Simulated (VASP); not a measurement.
Wanted: the native input for a VASP 6.6.1 run.

* Task: relaxation of cell and atoms
* Functional: PBE
* Potentials or basis: VASP PAW PBE potentials, release 64 (Pd)
* Cutoff: 500 eV
* k mesh: 18 × 18 × 18
* Occupations: fermi-dirac, width 0.15 eV
* Spin: no spin polarisation
* Dipole correction: no
* Further INCAR settings: ALGO = Normal; EDIFF = 1e-07; IBRION = 2; EDIFFG = -0.001; NSW = 80; ISIF = 3

The structure of Pd lies in POSCAR:

```
Pd
1.0
    0.0000000000      1.9710715099      1.9710715099
    1.9710715099      0.0000000000      1.9710715099
    1.9710715099      1.9710715099      0.0000000000
Pd
1
Direct
    0.0000000000      0.0000000000      0.0000000000
```

These files were run (other wordings do the same):

INCAR

```
ALGO = Normal
EDIFF = 1E-7
EDIFFG = -0.001
ENCUT = 500
GGA = PE
GGA_COMPAT = False
IBRION = 2
ISIF = 3
ISMEAR = -1
LASPH = True
LCHARG = False
LREAL = False
LWAVE = False
NELM = 120
NELMIN = 4
NSW = 80
PREC = Accurate
SIGMA = 0.15
```

KPOINTS

```
k-points
0
Gamma
  18 18 18
```

Potentials or basis: VASP PAW PBE potentials, release 64 (Pd).

Launch:

```sh
$ cat potpaw_PBE.64/Pd/POTCAR > POTCAR
$ mpirun -np 1 vasp_std > vasp.out
```

Results of the run:

```json
{
 "Relaxed volume": "15.36 Å³/atom",
 "Relaxed cell": "a = 2.790 Å, b = 2.790 Å, c = 2.790 Å, α = 60.00°, β = 60.00°, γ = 60.00°",
 "Space group after relaxing (to 0.1 Å)": "Fm-3m (No. 225)",
 "Energy gained by relaxing": "0.1 meV/atom",
 "Ionic steps": "3",
 "Pressure after relaxing": "0.0 GPa",
 "Band gap on the k mesh": "zero (bands 5 and 6 overlap by 1.48 eV)"
}
```

Run time: 35 s on 1 thread of Intel Xeon 8481C, with other jobs on the host, peak memory 0.15 GiB.
